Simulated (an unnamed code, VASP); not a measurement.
**Pb in VASP and in the unnamed code**

```
Pb
1.0
     3.62578    0.00000    0.00000
    -1.81289    3.14002    0.00000
     0.00000    0.00000   11.76933
Pb
4
Direct
  0.00000 0.00000 0.00000
  0.00000 0.00000 0.50000
  0.33333 0.66667 0.25000
  0.66667 0.33333 0.75000
```

Alike in both runs: task single point; functional PBEsol; k mesh 12 × 12 × 4; occupations fermi-dirac, width 0.1 eV; no spin polarisation.

|  | VASP | unnamed code |
| --- | --- | --- |
| version | VASP 6.6.1 | unnamed code |
| potentials or method | VASP PAW PBE potentials, release 64 (Pb_d) | plane waves (420 eV) with PAW, scalar-relativistic |
| plane-wave cutoff (eV) | 520 | 420 |
| valence electrons in the cell | 56 | 56 |

|  | VASP | unnamed code | unnamed code less VASP |
| --- | --- | --- | --- |
| pressure (GPa) | -4.1 | -4.0 | +0.08 |
| traceless stress, the component that is largest in VASP (GPa) | 0.10 | 0.11 | +0.003 |

VASP's potentials were made for PBE, not for PBEsol, and the unnamed code warns of the same on its side. The functional is the same, so the differences come from potentials, cutoffs and numerics.

Neither program's run includes spin-orbit coupling.
